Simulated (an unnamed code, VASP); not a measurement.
**CoSi in VASP and in the unnamed code**

```
Co Si
1.0
     4.43800    0.00000    0.00000
     0.00000    4.43800    0.00000
     0.00000    0.00000    4.43800
Co Si
4 4
Cartesian
  0.6427 0.6427 0.6427
  1.5763 3.7953 2.8617
  2.8617 1.5763 3.7953
  3.7953 2.8617 1.5763
  3.7417 3.7417 3.7417
  2.9153 0.6963 1.5227
  1.5227 2.9153 0.6963
  0.6963 1.5227 2.9153
```

Alike in both runs: functional PBE; k mesh 8 × 8 × 8; occupations gaussian, width 0.1 eV; no spin polarisation.

The unnamed code relaxed the structure, and its values are those at the end. VASP's run is a single point on that final structure, the one shown.

|  | VASP | unnamed code |
| --- | --- | --- |
| version | VASP 6.6.1 | unnamed code |
| potentials or method | VASP PAW PBE potentials, release 64 (Co, Si) | scalar-relativistic, plane waves, PAW |
| plane-wave cutoff (eV) | 520 | 420 |
| valence electrons in the cell | 52 | 84 |

|  | VASP | unnamed code | unnamed code less VASP |
| --- | --- | --- | --- |
| gap on the k mesh at the Fermi level (eV) | none | none | - |
| pressure (GPa) | -1.2 | -1.1 | +0.08 |

A gap of «none» marks a metal or a gap that the smearing closes. VASP's potentials hold 52 valence electrons a cell and the unnamed code's 84, so a difference there can come from the potentials and not from the codes. The unnamed code's warnings: stress scf threshold loose.

Time and hardware:

|  | VASP | unnamed code |
| --- | --- | --- |
| wall time | not given | 59 s |
| run on | 1 core | 2 threads |
| processor | AMD EPYC 9R45 (Zen 5) | Intel Xeon Platinum 8259CL (Skylake/Cascade Lake) |
| launch command | `mpirun -np 1 vasp_std > vasp.out` | `dft run input.yaml --threads 2 --pin off --max-ram 5120MiB --backend cpu --events-out ev --progress --plain --runs-dir out` |

Each time is that of a single run on a shared host, so it is rough. The unnamed code's time covers its whole relaxation, of 5 steps. The unnamed code was a development build. These times show the scale of the cost.
